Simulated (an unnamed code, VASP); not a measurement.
**SrB in VASP and in the unnamed code**

```xyz
2
Lattice="3.4505 0.0000 0.0000 0.0000 3.4505 0.0000 0.0000 0.0000 3.5631" Properties=species:S:1:pos:R:3 pbc="T T T"
Sr    1.7253    1.7253    1.7815
B     0.0000    0.0000    0.0000
```

Change from the starting cell: species swapped into the SnO type (P4/nmm, No. 129).

Alike in both runs: task relaxation of cell and atoms; functional PBE; k mesh 6 × 6 × 6; occupations gaussian, width 0.1 eV; no spin polarisation.

|  | VASP | unnamed code |
| --- | --- | --- |
| version | VASP 6.6.1 | unnamed code |
| potentials or method | VASP PAW PBE potentials, release 64 (Sr_sv, B) | scalar-relativistic, plane waves, PAW |
| plane-wave cutoff (eV) | 600 | 420 |
| valence electrons in the cell | 13 | 13 |

VASP gave:

* gap on the k mesh at the Fermi level, each at its own relaxed structure (eV): none
* relaxed volume (Å³/atom): 21.73
* relaxed length of the cell vector where the two differ most in proportion (Å): 3.516

Problem. Estimate the unnamed code's values.

Solution. gap on the k mesh at the Fermi level, each at its own relaxed structure (eV): none; relaxed volume (Å³/atom): 21.63; relaxed length of the cell vector where the two differ most in proportion (Å): 3.510.

A gap of «none» marks a metal or a gap that the smearing closes.

Cost of the runs:

- unnamed code: 9 s of wall time on 1 thread of an Arm Neoverse N1, started by `dft run input.yaml --threads 1 --pin off --max-ram 2560MiB --backend cpu --events-out ev --progress --plain --runs-dir out`.

Each run was timed once on a shared host, so it is rough. The unnamed code's time covers its whole relaxation, of 4 steps. The unnamed code was a development build.
